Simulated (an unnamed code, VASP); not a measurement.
**KBr in VASP and in the unnamed code**

INCAR

```
PREC = Accurate
ENCUT = 520
EDIFF = 1E-6
ISMEAR = 0
SIGMA = 0.05
LREAL = F
LASPH = T
NELM = 60
ALGO = Normal
ISIF = 2
LWAVE = F
LCHARG = T
GGA = CA
LELF = T
LVHAR = T
NBANDS = 24
```

The input KPOINTS:

```
Automatic mesh
0
Gamma
  6 6 4
```

POSCAR

```
KBr
1.0
    3.8618012837      0.0000000000      0.0000000000
    0.0000000000      3.8618012837      0.0000000000
    0.0000000000      0.0000000000      7.7236025674
K Br
2 2
Direct
    0.0000000000      0.0000000000      0.0000000000
    0.0000000000      0.0000000000      0.5000000000
    0.5000000000      0.5000000000      0.2500000000
    0.5000000000      0.5000000000      0.7500000000
```

Input for the unnamed code:

```yaml
crystal:
  lattice:
    - [3.8618012837, 0.0, 0.0]
    - [0.0, 3.8618012837, 0.0]
    - [0.0, 0.0, 7.7236025674]
  atoms:
    - { symbol: K, position: [0.0, 0.0, 0.0] }
    - { symbol: K, position: [0.0, 0.0, 0.5] }
    - { symbol: Br, position: [0.5, 0.5, 0.25] }
    - { symbol: Br, position: [0.5, 0.5, 0.75] }
basis:
  ecutwfc: 420
kpoints:
  mp_grid: { grid: [6, 6, 4] }
hamiltonian:
  xc: lda
scf:
  occupations: { method: gaussian, width: 0.05 }
output:
  forces: true
  stress: true
  eigenvalues: true
```

Change from the starting cell: mode 4 frozen in at +0.000 Å, equal normal strain along x, y and z +0.0083.

Alike in both runs: task single point; functional LDA; k mesh 6 × 6 × 4; occupations gaussian, width 0.05 eV; no spin polarisation.

|  | VASP | unnamed code |
| --- | --- | --- |
| version | VASP 6.6.1 | unnamed code |
| potentials or method | VASP PAW LDA potentials, release 64 (K_sv, Br) | scalar-relativistic, plane waves, PAW |
| plane-wave cutoff (eV) | 520 | 420 |
| valence electrons in the cell | 32 | 32 |

```tsv
	VASP	unnamed code	unnamed code less VASP
gap on the k mesh at the Fermi level (eV)	3.94	3.93	-0.011
least direct gap on the mesh (eV)	4.25	4.24	-0.012
pressure (GPa)	-0.5	-0.6	-0.09
```

LDA's correlation is that of Perdew and Zunger in VASP and of Perdew and Wang (1992) in the unnamed code.

Run times:

|  | VASP | unnamed code |
| --- | --- | --- |
| wall time | not given | 3.6 s |
| run on | 1 core | 1 thread |
| processor | Intel Xeon Platinum 8259CL (Skylake/Cascade Lake) | Arm Neoverse V1 |
| launch command | `mpirun -np 1 vasp_std > vasp.out` | `dft run input.yaml --threads 1 --pin off --max-ram 2048MiB --backend cpu --events-out ev --progress --plain --runs-dir out` |

Each time is that of a single run on a host shared with other jobs, which can slow it. A time includes anything else that the run computed. The unnamed code was a development build. These times show the scale of the cost.
